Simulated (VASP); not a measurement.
# Ru in VASP: single point with PBE+D3(BJ)

Aim: the single point of Ru with PBE+D3(BJ).

All numbers are computed with VASP 6.6.1; they aren't measurements. Logs are shortened: lines on timing, memory, paths and dates and some standing lists are left out, and cuts for length are marked.

## Step 1: The cell of the first run

The cell holds a slab with vacuum, 9 atoms: a = 4.672 Å, b = 4.672 Å, c = 21.266 Å, α = 90.00°, β = 90.00°, γ = 120.00°.

## Step 2: Single point, PBE+D3(BJ)

The input, INCAR:

```
SYSTEM = Ru
PREC     = Accurate       ! precision mode
ENCUT    = 520            ! plane-wave cutoff, eV
EDIFF    = 1E-7           ! SCF threshold, eV
ISMEAR   = 0              ! smearing method
SIGMA    = 0.1            ! smearing width, eV
LREAL    = .False.        ! projectors in reciprocal space
LASPH    = .True.         ! aspherical terms in the spheres
NELM     = 80             ! most SCF steps
ALGO     = Normal         ! electronic algorithm
ISIF     = 2              ! what is computed and relaxed
LWAVE    = .False.        ! write WAVECAR
LCHARG   = .True.         ! write CHGCAR
LDIPOL   = .True.       
IDIPOL   = 3            
DIPOL    = 0.5 0.5 0.497
GGA      = PE             ! functional
IVDW     = 12             ! dispersion correction
LELF     = .True.         ! ELF
LVHAR    = .True.       
LVACPOTAV= .True.       
NBANDS   = 73             ! bands
```

The input, KPOINTS:

```
Automatic mesh
0
Gamma
  6 6 1
  0 0 0
```

The input, POSCAR:

```
Ru
1.0
    4.6723712124      0.0000000000      0.0000000000
   -2.3361856062      4.0463921659      0.0000000000
    0.0000000000      0.0000000000     21.2658179923
Ru
9
Direct
    0.3333333333      0.3333333333      0.3997024710
    0.6666666667      0.0000000000      0.3997024710
    0.0000000000      0.6666666667      0.3997024710
    0.6666666667      0.6666666667      0.4969735840
    0.0000000000      0.3333333333      0.4969735840
    0.3333333333      0.0000000000      0.4969735840
    0.3333333333      0.3333333333      0.5942446179
    0.6666666667      0.0000000000      0.5942446179
    0.0000000000      0.6666666667      0.5942446179
```

Potentials or basis: VASP PAW PBE potentials, release 64 (Ru_pv).

Started as:

```console
> cat potpaw_PBE.64/Ru_pv/POTCAR > POTCAR
> mpirun -np 1 vasp_std > vasp.out
```

OUTCAR:

```text
SYSTEM = Ru
   PREC = Accurate
   ENCUT = 520
   EDIFF = 1E-7
   ISMEAR = 0
   LREAL = .False.
   LASPH = .True.
   NELM = 80
   ISIF = 2
   GGA = PE
   IVDW = 12
 IVDW          = 12

 ion  position               nearest neighbor table
   1  0.333  0.333  0.400-   5 2.59   6 2.59   4 2.59   2 2.70   3 2.70   3 2.70   3 2.70   2 2.70
                             2 2.70
   2  0.667  0.000  0.400-   4 2.59   5 2.59   6 2.59   3 2.70   1 2.70   1 2.70   3 2.70   1 2.70
                             3 2.70
   3  0.000  0.667  0.400-   4 2.59   6 2.59   5 2.59   2 2.70   1 2.70   2 2.70   1 2.70   1 2.70
                             2 2.70
   4  0.667  0.667  0.497-   9 2.59   8 2.59   7 2.59   3 2.59   2 2.59   1 2.59   6 2.70   5 2.70
                             6 2.70   5 2.70   5 2.70   6 2.70
   5  0.000  0.333  0.497-   7 2.59   8 2.59   9 2.59   1 2.59   2 2.59   3 2.59   6 2.70   4 2.70
                             4 2.70   4 2.70   6 2.70   6 2.70
   6  0.333  0.000  0.497-   7 2.59   9 2.59   8 2.59   3 2.59   1 2.59   2 2.59   5 2.70   4 2.70
                             4 2.70   5 2.70   5 2.70   4 2.70
   7  0.333  0.333  0.594-   5 2.59   6 2.59   4 2.59   8 2.70   9 2.70   9 2.70   9 2.70   8 2.70
                             8 2.70
   8  0.667  0.000  0.594-   4 2.59   5 2.59   6 2.59   7 2.70   9 2.70   7 2.70   9 2.70   7 2.70
                             9 2.70
   9  0.000  0.667  0.594-   4 2.59   6 2.59   5 2.59   8 2.70   7 2.70   7 2.70   8 2.70   7 2.70
                             8 2.70

  LATTYP: Found a hexagonal cell.
 ALAT       =     4.6723712124
 C/A-ratio  =     4.5513973581

  Lattice vectors:

 A1 = (   4.6723712124,   0.0000000000,   0.0000000000)
 A2 = (  -2.3361856062,   4.0463921659,   0.0000000000)
 A3 = (   0.0000000000,   0.0000000000,  21.2658179923)

Analysis of symmetry for initial positions (statically):
=====================================================================
 Subroutine PRICEL returns following result:

  LATTYP: Found a hexagonal cell.
 ALAT       =     2.6975947770
 C/A-ratio  =     7.8832514705

  Lattice vectors:

 A1 = (  -2.3361856057,  -1.3487973889,   0.0000000000)
 A2 = (   2.3361856060,  -1.3487973885,   0.0000000000)
 A3 = (   0.0000000000,   0.0000000000,  21.2658179923)

   3 primitive cells build up your supercell.

 Routine SETGRP: Setting up the symmetry group for a
 hexagonal supercell.

 Subroutine GETGRP returns: Found 12 space group operations
 (whereof  6 operations were pure point group operations)
 out of a pool of 24 trial point group operations.

The static configuration has the point symmetry C_3v.
 The point group associated with its full space group is D_3h.

Analysis of symmetry for dynamics (positions and initial velocities):
=====================================================================
 Subroutine PRICEL returns following result:

  LATTYP: Found a hexagonal cell.
 ALAT       =     2.6975947770
 C/A-ratio  =     7.8832514705

  Lattice vectors:

 A1 = (  -2.3361856057,  -1.3487973889,   0.0000000000)
 A2 = (   2.3361856060,  -1.3487973885,   0.0000000000)
 A3 = (   0.0000000000,   0.0000000000,  21.2658179923)

   3 primitive cells build up your supercell.

 Routine SETGRP: Setting up the symmetry group for a
 hexagonal supercell.

 Subroutine GETGRP returns: Found 12 space group operations
 (whereof  6 operations were pure point group operations)
 out of a pool of 24 trial point group operations.

The dynamic configuration has the point symmetry C_3v.
 The point group associated with its full space group is D_3h.

 Subroutine INISYM returns: Found 12 space group operations
 (whereof  6 operations are pure point group operations),
 and found     3 'primitive' translations

----------------------------------------------------------------------------------------

                                     Primitive cell

  volume of cell :     134.0189

  direct lattice vectors                    reciprocal lattice vectors
    -2.336185606 -1.348797389  0.000000000    -0.214024091 -0.370700599  0.000000000
     2.336185606 -1.348797388  0.000000000     0.214024091 -0.370700599  0.000000000
     0.000000000  0.000000000 21.265817992     0.000000000  0.000000000  0.047023820

  length of vectors
     2.697594777  2.697594777 21.265817992     0.428048181  0.428048181  0.047023820

  position of ions in fractional coordinates (direct lattice)
     0.333333333  0.666666667  0.399702471
     0.666666667  0.333333333  0.496973584
     0.333333333  0.666666667  0.594244618

  ion indices of the primitive-cell ions
   primitive index   ion index
                 1           1
                 2           5
                 3           7

----------------------------------------------------------------------------------------

 KPOINTS: Automatic mesh

Automatic generation of k-mesh.
 Grid dimensions read from file:
 generate k-points for:    6    6    1

 Generating k-lattice:

  Cartesian coordinates                     Fractional coordinates (reciprocal lattice)
     0.035670682  0.020594478  0.000000000     0.166666667  0.000000000  0.000000000
     0.000000000  0.041188955  0.000000000     0.000000000  0.166666667  0.000000000
     0.000000000  0.000000000  0.047023820     0.000000000  0.000000000  1.000000000

  Length of vectors
     0.041188955  0.041188955  0.047023820

  Shift w.r.t. Gamma in fractional coordinates (k-lattice)
     0.000000000  0.000000000  0.000000000

 Subroutine IBZKPT returns following result:
 ===========================================

 Found      7 irreducible k-points:

 Following reciprocal coordinates:
            Coordinates               Weight
  0.000000  0.000000  0.000000      1.000000
  0.166667  0.000000  0.000000      6.000000
  0.333333 -0.000000  0.000000      6.000000
  0.500000  0.000000  0.000000      3.000000
  0.166667  0.166667  0.000000      6.000000
  0.333333  0.166667  0.000000     12.000000
  0.333333  0.333333  0.000000      2.000000
   k-points           NKPTS =      7   k-points in BZ     NKDIM =      7   number of bands    NBANDS=     73
   number of dos      NEDOS =    301   number of ions     NIONS =      9
   total plane-waves  NPLWV = 207360
   dimension x,y,z NGX =    36 NGY =   36 NGZ =  160
   dimension x,y,z NGXF=    72 NGYF=   72 NGZF=  320
   ions per type =               9
   NGX,Y,Z   is equivalent  to a cutoff of  12.81, 12.81, 12.51 a.u.
   NGXF,Y,Z  is equivalent  to a cutoff of  25.62, 25.62, 25.02 a.u.
 SYSTEM =  Ru
   PREC   = accura    normal or accurate (medium, high low for compatibility)
   ISTART =      0    job   : 0-new  1-cont  2-samecut
   ICHARG =      2    charge: 1-file 2-atom 10-const
   ISPIN  =      1    spin polarized calculation?
   LNONCOLLINEAR =      F non collinear calculations
   LSORBIT =      F    spin-orbit coupling
   LASPH  =      T    aspherical Exc in radial PAW
   ENCUT  =  520.0 eV  38.22 Ry    6.18 a.u.   8.69  8.69 39.54*2*pi/ulx,y,z
   NELM   =     80;   NELMIN=  2; NELMDL= -5     # of ELM steps
   EDIFF  = 0.1E-06   stopping-criterion for ELM
   LREAL  =      F    real-space projection
   EDIFFG = 0.1E-05   stopping-criterion for IOM
   NSW    =      0    number of steps for IOM
   IBRION =     -1    ionic relax: 0-MD 1-quasi-New 2-CG
   NFREE  =      0    steps in history (QN), initial steepest desc. (CG)
   ISIF   =      2    stress and relaxation
   ISYM   =      2    0-nonsym 1-usesym 2-fastsym
   POTIM  = 0.5000    time-step for ionic-motion
   TEBEG  =    0.0;   TEEND  =   0.0 temperature during run
   PSTRESS=    0.0 pullay stress
   NELECT =     126.0000    total number of electrons
   NUPDOWN=      -1.0000    fix difference up-down
   EMIN   =  10.00;   EMAX   =-10.00  energy-range for DOS
   EFERMI =   0.00;   METHOD = LEGACY
   ISMEAR =     0;   SIGMA  =   0.10  broadening in eV -4-tet -1-fermi 0-gaus
   EFERMI_NEDOS =   21; number of points for ismear=-14 and -15
   IALGO  =     38    algorithm
   IMIX   =      4    mixing-type and parameters
     AMIX     =   0.40;   BMIX     =  1.00
     AMIX_MAG =   1.60;   BMIX_MAG =  1.00
  volume/ion in A,a.u.               =      44.67       301.47
  Fermi-wavevector in a.u.,A,eV,Ry     =   1.111994  2.101364 16.824029  1.236531
  Thomas-Fermi vector in A             =   2.248564
   LORBIT       =      0    0 simple, 1 ext, 2 COOP (PROOUT), +10 PAW based schemes
   GGA     = PE    functional components
   LHFCALC =     F    Hartree Fock is set to
   AEXX    =    0.0000 exact exchange contribution
   IVDW    =    12    specifies the selected vdW correction
   LEPSILON=     F    determine dielectric tensor
   LRPA    =     F    only Hartree local field effects (RPA)
 non-spin polarized calculation
 Gauss-broadening in eV      SIGMA  =   0.10
  energy-cutoff  :      520.00
  volume of cell :      402.06
 maximum number of plane-waves:     10861
 NGX is ok and might be reduce to    36

 dipolmoment           0.000000      0.000000      0.000020 electrons x Angstroem

 number of electron     125.9999958 magnetization

 dipolmoment           0.000000      0.000000     -0.000023 electrons x Angstroem

 Free energy of the ion-electron system (eV)
  ---------------------------------------------------
  ext. energy  EPLUGINS =         0.00000000
  ---------------------------------------------------
  free energy    TOTEN  =       -77.10798449 eV

  energy without entropy =      -77.06319450  energy(sigma->0) =      -77.08558950

 E-fermi :   0.5274     XC(G=0):  -5.2049

 val. band max:        0.5018443545   @ k =   0.1667   0.1667   0.0000
 cond. band min:       0.5302035188   @ k =   0.3333  -0.0000   0.0000
 fundamental gap:      0.0283591643
 Fermi energy:         0.5273647010

 k-point     1 :       0.0000    0.0000    0.0000
  band No.  band energies     occupation
      1     -43.2400      2.00000
      2     -43.1372      2.00000
      3     -43.1372      2.00000
      4     -43.0702      2.00000
      5     -43.0702      2.00000
      6     -42.9983      2.00000
[... 65 lines left out ...]
     72       1.7004      0.00000
     73       1.7206      0.00000
[... 454 lines left out ...]
     72       1.3941      0.00000
     73       1.6381      0.00000

------------------------ aborting loop because EDIFF is reached ----------------------------------------

 Edisp (eV)   -3.71704

 E8    (eV) :    -1.7799

  FORCE on cell =-STRESS in cart. coord.  units (eV):
  Direction    XX          YY          ZZ          XY          YZ          ZX
  --------------------------------------------------------------------------------------
  -------------------------------------------------------------------------------------
  Total      -6.97298    -6.97298     0.03351     0.00000     0.00000    -0.00000
  in kB     -27.78699   -27.78699     0.13354     0.00000     0.00000    -0.00000
  external pressure =      -18.48 kB  Pullay stress =        0.00 kB

 VOLUME and BASIS-vectors are now :
 -----------------------------------------------------------------------------
  energy-cutoff  :      520.00
  volume of cell :      402.06
      direct lattice vectors                 reciprocal lattice vectors
     4.672371212  0.000000000  0.000000000     0.214024091  0.123566866  0.000000000
    -2.336185606  4.046392166  0.000000000     0.000000000  0.247133733  0.000000000
     0.000000000  0.000000000 21.265817992     0.000000000  0.000000000  0.047023820

 POSITION                                       TOTAL-FORCE (eV/Angst)
 -----------------------------------------------------------------------------------
      0.77873      1.34880      8.50000         0.000000     -0.000000     -0.012831
      3.11491      0.00000      8.50000         0.000000     -0.000000     -0.012831
     -1.55746      2.69759      8.50000        -0.000000      0.000000     -0.012831
      1.55746      2.69759     10.56855        -0.000000      0.000000      0.000000
     -0.77873      1.34880     10.56855         0.000000      0.000000      0.000000
      1.55746      0.00000     10.56855         0.000000     -0.000000      0.000000
      0.77873      1.34880     12.63710        -0.000000      0.000000      0.012831
      3.11491      0.00000     12.63710        -0.000000      0.000000      0.012831
     -1.55746      2.69759     12.63710        -0.000000     -0.000000      0.012831
 -----------------------------------------------------------------------------------
    total drift:                                0.000000      0.000000     -0.006545

  FREE ENERGIE OF THE ION-ELECTRON SYSTEM (eV)
  ---------------------------------------------------
  free  energy   TOTEN  =       -80.8250254924 eV

  energy  without entropy=      -80.7802355122  energy(sigma->0) =      -80.80263050

 vacuum level on the upper side and lower side of the slab         5.508         5.508
```

Run time: 5.1 min. Hardware: 1 thread of Intel Xeon 6975P-C (Granite Rapids), shared host; peak memory 0.51 GiB.

What came out:

| Property | Result |
| --- | --- |
| Free energy | -80.8250 eV |
| Largest force | 0.013 eV/Å |
| Band gap on the k mesh | zero (bands 63 and 64 overlap by 0.30 eV) |
| Dispersion energy per atom | -0.413 eV |

Forces in eV/Å, atoms in the order of the input:
```
Ru   0.000  0.000 -0.013
Ru   0.000  0.000 -0.013
Ru   0.000  0.000 -0.013
Ru   0.000  0.000  0.000
Ru   0.000  0.000  0.000
Ru   0.000  0.000  0.000
Ru   0.000  0.000  0.013
Ru   0.000  0.000  0.013
Ru   0.000  0.000  0.013
```

Levels at points of the mesh, in eV from the Fermi level:
| k point | band 61 | band 62 | band 63 | band 64 | band 65 | band 66 |
| --- | --- | --- | --- | --- | --- | --- |
| (0.00, 0.00, 0.00) | -0.74 | -0.74 | -0.39 | 0.49 | 0.49 | 0.53 |
| (0.50, 0.00, 0.00) | -0.10 | 0.12 | 0.12 | 0.43 | 0.43 | 0.51 |

The gap in the log of VASP goes by the Fermi energy; the results here count the filled bands.